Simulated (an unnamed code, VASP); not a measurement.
## Ir in VASP and in the unnamed code

The input INCAR:

```
SYSTEM = Ir
ALGO = Normal ; EDIFF = 1E-6
ENCUT = 560 ; GGA_COMPAT = .FALSE.
ISIF = 2 ; ISMEAR = 0
LASPH = .TRUE. ; LCHARG = .TRUE.
LELF = .TRUE. ; LREAL = .FALSE.
LVHAR = .TRUE. ; LWAVE = .FALSE.
NBANDS = 14 ; NELM = 120
PREC = Accurate ; SIGMA = 0.15
```

File KPOINTS:

```
k-points
0
G
  22 22 22
  0 0 0
```

File POSCAR:

```
Ir
1.0
    0.0000000000      2.2431792795      1.4114084026
    2.2431792795      0.0000000000      1.4114084026
    2.2431792795      2.2431792795      0.0000000000
Ir
1
Direct
    0.0000000000      0.0000000000      0.0000000000
```

Input for the unnamed code:

```yaml
crystal:
  lattice:
    - [0.0, 2.2431792795, 1.4114084026]
    - [2.2431792795, 0.0, 1.4114084026]
    - [2.2431792795, 2.2431792795, 0.0]
  atoms:
    - { symbol: Ir, position: [0.0, 0.0, 0.0] }
basis:
  ecutwfc: 420
kpoints:
  mp_grid: { grid: [22, 22, 22] }
hamiltonian:
  xc: lda
  pseudopotentials: { kind: paw, paw: { folder: soft_1 } }
scf:
  occupations: { method: gaussian, width: 0.15 }
output:
  forces: true
  stress: true
  eigenvalues: true
```

Alike in both runs: task single point; functional LDA; k mesh 22 × 22 × 22; occupations gaussian, width 0.15 eV; no spin polarisation.

```csv
,VASP,unnamed code
version,VASP 6.6.1,unnamed code
potentials or method,"VASP PAW LDA potentials, release 64 (Ir_sv_GW)","scalar-relativistic, plane waves, PAW"
plane-wave cutoff (eV),560,420
valence electrons in the cell,17,17
```

The unnamed code gave:

| Property | Result |
| --- | --- |
| gap on the k mesh at the Fermi level (eV) | none |
| pressure (GPa) | 0.5 |
| traceless stress, the component that is largest in VASP (GPa) | -24.18 |

Q: Estimate VASP's values.

A: gap on the k mesh at the Fermi level (eV): none; pressure (GPa): 0.1; traceless stress, the component that is largest in VASP (GPa): -23.84.

The unnamed code warns that its potentials were made for another functional, while VASP's fit it. LDA's correlation is that of Perdew and Zunger in VASP and of Perdew and Wang (1992) in the unnamed code. A gap of «none» marks a metal or a gap that the smearing closes.

Spin-orbit coupling is off throughout.

Cost of the runs:

- unnamed code: 9.3 s of wall time on 1 thread of an Intel Xeon Platinum 8223CL (Skylake/Cascade Lake), started by `dft run input.yaml --threads 1 --pin off --max-ram 2048MiB --backend cpu --events-out ev --progress --plain --runs-dir out`.

Each run was timed once on a host shared with other jobs, which can slow it. A run may also have computed things that aren't shown. The unnamed code was a development build.
